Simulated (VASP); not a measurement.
# V (Im-3m) in VASP: further runs

Aim: see how the results for V move with the level of theory and the settings. Levels: PBEsol-based screened hybrid with 25 % exact exchange, B3LYP, PBEsol. Tasks: single point.

Everything below comes from runs of VASP 6.6.1. Logs are shortened: lines on timing, memory, paths and dates and some standing lists are left out, and cuts for length are marked.

## Step 1: The cell of the first run

Symmetry: Im-3m, No. 229, cubic system. The conventional cell has a = 3.029 Å, b = 3.029 Å, c = 3.029 Å, α = 90.00°, β = 90.00°, γ = 90.00°. V (site symmetry m-3m) has 14 V at 2.62 to 3.03 Å within 3.5 Å.

## Step 2: Single point, PBEsol-based screened hybrid with 25 % exact exchange, collinear spin, ferromagnetic start

POSCAR

```
V
1.0
   -1.5143500000      1.5143500000      1.5143500000
    1.5143500000     -1.5143500000      1.5143500000
    1.5143500000      1.5143500000     -1.5143500000
V
1
Direct
    0.0000000000      0.0000000000      0.0000000000
```

INCAR.step1

```
SYSTEM = V
PREC     = Accurate       ! precision mode
ENCUT    = 400            ! plane-wave cutoff, eV
EDIFF    = 1E-5           ! SCF threshold, eV
ISMEAR   = -1             ! smearing method
SIGMA    = 0.05           ! smearing width, eV
LREAL    = .False.        ! projectors in reciprocal space
LASPH    = .True.         ! aspherical terms in the spheres
NELM     = 200            ! most SCF steps
ALGO     = Normal         ! electronic algorithm
ISIF     = 2              ! what is computed and relaxed
LWAVE    = .True.         ! write WAVECAR
LCHARG   = .False.        ! write CHGCAR
ISPIN    = 2              ! spin polarisation
MAGMOM   = 2              ! initial moments
LORBIT   = 11             ! projections on sites
LMAXMIX  = 4              ! l up to which the mixer works
NBANDS   = 16             ! bands
GGA      = PE             ! functional
GGA_COMPAT= .False.
```

INCAR.step2

```
SYSTEM = V
PREC     = Accurate       ! precision mode
ENCUT    = 400            ! plane-wave cutoff, eV
EDIFF    = 1E-6           ! SCF threshold, eV
ISMEAR   = -1             ! smearing method
SIGMA    = 0.05           ! smearing width, eV
LREAL    = .False.        ! projectors in reciprocal space
LASPH    = .True.         ! aspherical terms in the spheres
NELM     = 200            ! most SCF steps
ALGO     = Normal         ! electronic algorithm
ISIF     = 2              ! what is computed and relaxed
LWAVE    = .False.        ! write WAVECAR
LCHARG   = .False.        ! write CHGCAR
ISPIN    = 2              ! spin polarisation
MAGMOM   = 2              ! initial moments
LORBIT   = 11             ! projections on sites
LMAXMIX  = 4              ! l up to which the mixer works
GGA      = PS             ! functional
LHFCALC  = .True.         ! exact exchange
AEXX     = 0.25           ! exact-exchange fraction
HFSCREEN = 0.207          ! screening, 1/A
PRECFOCK = Normal       
NBANDS   = 16             ! bands
ISTART   = 1            
GGA_COMPAT= .False.
```

KPOINTS

```
Automatic mesh
0
Gamma
  6 6 6
  0 0 0
```

Potentials or basis: VASP PAW PBE potentials, release 64 (V_sv).

Started as:

```console
$ cat potpaw_PBE.64/V_sv/POTCAR > POTCAR
$ cp INCAR.step1 INCAR
$ mpirun -np 1 vasp_std > vasp.out
$ cp INCAR.step2 INCAR
$ mpirun -np 1 vasp_std > vasp.out
```

OUTCAR:

```text
SYSTEM = V
   PREC = Accurate
   ENCUT = 400
   EDIFF = 1E-6
   ISMEAR = -1
   LREAL = .False.
   LASPH = .True.
   NELM = 200
   ISIF = 2
   ISPIN = 2
   LORBIT = 11
   GGA = PS
   LHFCALC = .True.
   AEXX = 0.25
   HFSCREEN = 0.207
   PRECFOCK = Normal
   ISTART = 1

 ion  position               nearest neighbor table
   1  0.000  0.000  0.000-

  LATTYP: Found a body centered cubic cell.
 ALAT       =     3.0287000000

  Lattice vectors:

 A1 = (  -1.5143500000,   1.5143500000,   1.5143500000)
 A2 = (   1.5143500000,  -1.5143500000,   1.5143500000)
 A3 = (   1.5143500000,   1.5143500000,  -1.5143500000)

Analysis of symmetry for initial positions (statically):
=====================================================================
 Subroutine PRICEL returns:
 Original cell was already a primitive cell.

 Routine SETGRP: Setting up the symmetry group for a
 body centered cubic supercell.

 Subroutine GETGRP returns: Found 48 space group operations
 (whereof 48 operations were pure point group operations)
 out of a pool of 48 trial point group operations.

The static configuration has the point symmetry O_h .

Analysis of symmetry for dynamics (positions and initial velocities):
=====================================================================
 Subroutine PRICEL returns:
 Original cell was already a primitive cell.

 Routine SETGRP: Setting up the symmetry group for a
 body centered cubic supercell.

 Subroutine GETGRP returns: Found 48 space group operations
 (whereof 48 operations were pure point group operations)
 out of a pool of 48 trial point group operations.

The dynamic configuration has the point symmetry O_h .

Analysis of structural, dynamic, and magnetic symmetry:
=====================================================================
 Subroutine PRICEL returns:
 Original cell was already a primitive cell.

 Routine SETGRP: Setting up the symmetry group for a
 body centered cubic supercell.

 Subroutine GETGRP returns: Found 48 space group operations
 (whereof 48 operations were pure point group operations)
 out of a pool of 48 trial point group operations.

The overall configuration has the point symmetry O_h .

 Subroutine INISYM returns: Found 48 space group operations
 (whereof 48 operations are pure point group operations),
 and found     1 'primitive' translations

----------------------------------------------------------------------------------------

                                     Primitive cell

  volume of cell :      13.8912

  direct lattice vectors                    reciprocal lattice vectors
    -1.514350000  1.514350000  1.514350000     0.000000000  0.330174662  0.330174662
     1.514350000 -1.514350000  1.514350000     0.330174662  0.000000000  0.330174662
     1.514350000  1.514350000 -1.514350000     0.330174662  0.330174662  0.000000000

  length of vectors
     2.622931140  2.622931140  2.622931140     0.466937486  0.466937486  0.466937486

  position of ions in fractional coordinates (direct lattice)
     0.000000000  0.000000000  0.000000000

  ion indices of the primitive-cell ions
   primitive index   ion index
                 1           1

----------------------------------------------------------------------------------------

 KPOINTS: Automatic mesh

Automatic generation of k-mesh.
 Grid dimensions read from file:
 generate k-points for:    6    6    6

 Generating k-lattice:

  Cartesian coordinates                     Fractional coordinates (reciprocal lattice)
     0.000000000  0.055029110  0.055029110     0.166666667  0.000000000  0.000000000
     0.055029110  0.000000000  0.055029110     0.000000000  0.166666667  0.000000000
     0.055029110  0.055029110  0.000000000     0.000000000  0.000000000  0.166666667

  Length of vectors
     0.077822914  0.077822914  0.077822914

  Shift w.r.t. Gamma in fractional coordinates (k-lattice)
     0.000000000  0.000000000  0.000000000

 Subroutine IBZKPT returns following result:
 ===========================================

 Found     16 irreducible k-points:

 Following reciprocal coordinates:
            Coordinates               Weight
  0.000000  0.000000  0.000000      1.000000
  0.166667  0.000000  0.000000     12.000000
  0.333333  0.000000  0.000000     12.000000
  0.500000  0.000000  0.000000      6.000000
  0.166667  0.166667  0.000000     24.000000
  0.333333  0.166667 -0.000000     48.000000
[... 8 lines left out ...]
  0.500000  0.500000  0.333333     12.000000
  0.500000  0.500000  0.500000      1.000000
   k-points           NKPTS =     16   k-points in BZ     NKDIM =    216   number of bands    NBANDS=     16
   number of dos      NEDOS =    301   number of ions     NIONS =      1
   total plane-waves  NPLWV =   5832
   dimension x,y,z NGX =    18 NGY =   18 NGZ =   18
   dimension x,y,z NGXF=    36 NGYF=   36 NGZF=   36
   ions per type =               1
   NGX,Y,Z   is equivalent  to a cutoff of  11.41, 11.41, 11.41 a.u.
   NGXF,Y,Z  is equivalent  to a cutoff of  22.82, 22.82, 22.82 a.u.
 SYSTEM =  V
   PREC   = accura    normal or accurate (medium, high low for compatibility)
   ISTART =      1    job   : 0-new  1-cont  2-samecut
   ICHARG =      0    charge: 1-file 2-atom 10-const
   ISPIN  =      2    spin polarized calculation?
   LNONCOLLINEAR =      F non collinear calculations
   LSORBIT =      F    spin-orbit coupling
   LASPH  =      T    aspherical Exc in radial PAW
   ENCUT  =  400.0 eV  29.40 Ry    5.42 a.u.   4.28  4.28  4.28*2*pi/ulx,y,z
   NELM   =    200;   NELMIN=  2; NELMDL=  0     # of ELM steps
   EDIFF  = 0.1E-05   stopping-criterion for ELM
   LREAL  =      F    real-space projection
   EDIFFG = 0.1E-04   stopping-criterion for IOM
   NSW    =      0    number of steps for IOM
   IBRION =     -1    ionic relax: 0-MD 1-quasi-New 2-CG
   NFREE  =      0    steps in history (QN), initial steepest desc. (CG)
   ISIF   =      2    stress and relaxation
   ISYM   =      3    0-nonsym 1-usesym 2-fastsym
   POTIM  = 0.5000    time-step for ionic-motion
   TEBEG  =    0.0;   TEEND  =   0.0 temperature during run
   PSTRESS=    0.0 pullay stress
   NELECT =      13.0000    total number of electrons
   NUPDOWN=      -1.0000    fix difference up-down
   EMIN   =  10.00;   EMAX   =-10.00  energy-range for DOS
   EFERMI =   0.00;   METHOD = LEGACY
   ISMEAR =    -1;   SIGMA  =   0.05  broadening in eV -4-tet -1-fermi 0-gaus
   EFERMI_NEDOS =   21; number of points for ismear=-14 and -15
   IALGO  =     38    algorithm
   IMIX   =      1    mixing-type and parameters
     AMIX     =   0.40;   BMIX     =  1.00
     AMIX_MAG =   1.60;   BMIX_MAG =  1.00
  volume/ion in A,a.u.               =      13.89        93.74
  Fermi-wavevector in a.u.,A,eV,Ry     =   1.601313  3.026044 34.888125  2.564205
  Thomas-Fermi vector in A             =   2.698311
   LORBIT       =     11    0 simple, 1 ext, 2 COOP (PROOUT), +10 PAW based schemes
   GGA     = PS    functional components
   LHFCALC =     T    Hartree Fock is set to
   PRECFOCK=normal    Normal, Fast or Accurate (Low or Medium for compatibility)
   ENCUT4O =  -1.0   cutoff for four orbital integrals eV
   NKREDX  =     1    reduce k-point grid by
   NKREDY  =     1    reduce k-point grid by
   NKREDZ  =     1    reduce k-point grid by
   AEXX    =    0.2500 exact exchange contribution
   HFSCREEN=    0.2070 screening length (either q_TF or 0.3 A-1)
   HFSCREENC=   0.2070 screening length for correlation (either q_TF or 0.3 A-1)
   ENCUTFOCK=  -1.0 apply spherical cutoff to Coloumb kernel
   IVDW    =     0    specifies the selected vdW correction
   LEPSILON=     F    determine dielectric tensor
   LRPA    =     F    only Hartree local field effects (RPA)
 spin polarized calculation
  energy-cutoff  :      400.00
  volume of cell :       13.89
 maximum number of plane-waves:       258
 NGX is ok and might be reduce to    18

 number of electron      12.9999982 magnetization       0.7773784

 Free energy of the ion-electron system (eV)
  ---------------------------------------------------
  ext. energy  EPLUGINS =         0.00000000
  ---------------------------------------------------
  free energy    TOTEN  =       -11.33251292 eV

  energy without entropy =      -11.32156779  energy(sigma->0) =      -11.32704035

 E-fermi :   9.2944     XC(G=0): -10.5202

 val. band max:        9.2201942322   @ k =   0.1667   0.1667   0.0000
 cond. band min:       9.3111897123   @ k =   0.3333   0.1667  -0.0000
 fundamental gap:      0.0909954801
 Fermi energy:         9.2943617115

 spin component 1

 k-point     1 :       0.0000    0.0000    0.0000
  band No.  band energies     occupation
      1     -59.9319      1.00000
      2     -31.6768      1.00000
      3     -31.6768      1.00000
      4     -31.6768      1.00000
      5       1.1445      1.00000
      6       8.7468      0.99998
[... 8 lines left out ...]
     15      37.5923      0.00000
     16      41.4663      0.00000
[... 267 lines left out ...]
 k-point    16 :       0.5000    0.5000    0.5000
  band No.  band energies     occupation
      1     -59.6023      1.00000
      2     -32.2946      1.00000
      3     -32.2946      1.00000
      4     -32.2946      1.00000
      5       5.6311      1.00000
      6       5.6311      1.00000
[... 8 lines left out ...]
     15      31.3187      0.00000
     16      41.8218      0.00000
 Fermi energy:         9.2943617115

 spin component 2

 k-point     1 :       0.0000    0.0000    0.0000
  band No.  band energies     occupation
      1     -59.1861      1.00000
      2     -30.8759      1.00000
      3     -30.8759      1.00000
      4     -30.8759      1.00000
      5       1.7033      1.00000
      6      10.7912      0.00000
[... 8 lines left out ...]
     15      37.7251      0.00000
     16      42.2947      0.00000
[... 267 lines left out ...]
 k-point    16 :       0.5000    0.5000    0.5000
  band No.  band energies     occupation
      1     -58.8685      1.00000
      2     -31.4612      1.00000
      3     -31.4612      1.00000
      4     -31.4612      1.00000
      5       5.8358      1.00000
      6       5.8358      1.00000
[... 8 lines left out ...]
     15      31.5881      0.00000
     16      42.7522      0.00000

------------------------ aborting loop because EDIFF is reached ----------------------------------------

  FORCE on cell =-STRESS in cart. coord.  units (eV):
  Direction    XX          YY          ZZ          XY          YZ          ZX
  --------------------------------------------------------------------------------------
  -------------------------------------------------------------------------------------
  Total       -1.1647567     -1.1647567     -1.1647567      0.0000000      0.0000000      0.0000000
  in kB     -134.3405143   -134.3405143   -134.3405143      0.0000000      0.0000000      0.0000000
  external PRESSURE =    -134.3405143 kB  Pullay stress =       0.0000000 kB

 VOLUME and BASIS-vectors are now :
 -----------------------------------------------------------------------------
  energy-cutoff  :      400.00
  volume of cell :       13.89
      direct lattice vectors                 reciprocal lattice vectors
    -1.514350000  1.514350000  1.514350000     0.000000000  0.330174662  0.330174662
     1.514350000 -1.514350000  1.514350000     0.330174662  0.000000000  0.330174662
     1.514350000  1.514350000 -1.514350000     0.330174662  0.330174662  0.000000000

 POSITION                                       TOTAL-FORCE (eV/Angst)
 -----------------------------------------------------------------------------------
      0.00000      0.00000      0.00000        -0.000000     -0.000000      0.000000
 -----------------------------------------------------------------------------------
    total drift:                                0.000000      0.000000      0.000000

  FREE ENERGIE OF THE ION-ELECTRON SYSTEM (eV)
  ---------------------------------------------------
  free  energy   TOTEN  =       -11.3325129197 eV

  energy  without entropy=      -11.3215677893  energy(sigma->0) =      -11.32704035

 total charge

# of ion       s       p       d       tot
------------------------------------------
    1        2.337   6.248   2.960  11.545

 magnetization (x)

# of ion       s       p       d       tot
------------------------------------------
    1        0.006   0.039   0.626   0.671
```

Run time: 20 min. Hardware: 1 thread of Intel Xeon 8259CL, shared host; peak memory 0.23 GiB.

What came out:

```
Free energy                                           : -11.3325 eV
Pressure                                              : -13.4 GPa
Net moment                                            : 0.78 μB per cell
Site moments                                          : V +0.67 μB
Valence electrons inside the program's atomic spheres : V 11.54
```

Caveat: the k points lie up to 0.49 Å⁻¹ apart; the PAW data sets were made with another functional, which shifts forces and pressure a little.

(Part 1 of 3 ends here.)
